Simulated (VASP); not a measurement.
# TiO2: single point with LDA

TiO2:

```
CELL_PARAMETERS angstrom
-1.89210 1.89210 4.75730
1.89210 -1.89210 4.75730
1.89210 1.89210 -4.75730
ATOMIC_POSITIONS crystal
Ti 0.00000 0.00000 0.00000
Ti 0.75000 0.25000 0.50000
O 0.20810 0.20810 0.00000
O 0.95810 0.45810 0.50000
O 0.54190 0.04190 0.50000
O 0.79190 0.79190 0.00000
```

```json
{"Program": "VASP 6.6.1", "Task": "single point", "Functional": "LDA", "Potentials or basis": "VASP PAW LDA potentials, release 64 (Ti_sv, O_h)", "Cutoff": "1340 eV", "k mesh": "6 × 6 × 6", "Occupations": "gaussian, width 0.01 eV", "Spin": "no spin polarisation"}
```

The pressure is -5.9 GPa. The largest force is 0.092 eV/Å and the band gap on the k mesh is 2.04 eV (least direct gap 2.36 eV).

Forces in eV/Å, atoms in the order of the input:
```
Ti   0.000  0.000  0.000
Ti   0.000  0.000  0.000
O    0.000  0.000 -0.092
O    0.000  0.000 -0.092
O    0.000  0.000  0.092
O    0.000  0.000  0.092
```

Stress tensor (GPa, compression positive):
```
-6.14  0.00  0.00
 0.00 -6.14  0.00
 0.00  0.00 -5.31
```

Levels at points of the mesh, in eV from the valence-band top:
| k point | band 20 | band 21 | band 22 | band 23 | band 24 | band 25 | band 26 | band 27 | band 28 | band 29 |
| --- | --- | --- | --- | --- | --- | --- | --- | --- | --- | --- |
| (0.00, 0.00, 0.00) | -0.73 | -0.73 | -0.73 | -0.44 | -0.44 | 2.04 | 2.81 | 3.96 | 3.96 | 4.00 |
| (0.50, 0.00, 0.00) | -1.97 | -1.96 | -0.94 | -0.80 | -0.60 | 3.19 | 3.52 | 3.55 | 3.65 | 4.29 |
| (0.50, 0.50, 0.00) | -2.64 | -2.07 | -2.07 | 0.00 | 0.00 | 3.32 | 3.32 | 3.81 | 3.81 | 4.90 |
| (0.50, 0.50, 0.50) | -1.33 | -1.23 | -1.23 | -0.08 | -0.08 | 2.41 | 2.41 | 3.74 | 3.74 | 4.23 |

Wall time 7.9 min on 1 thread of AMD EPYC 9R45 96-Core Processor (Zen 5) (shared host), peak memory 0.56 GiB.

Caveat: the cell stands under tension. A k mesh can miss the band edges.
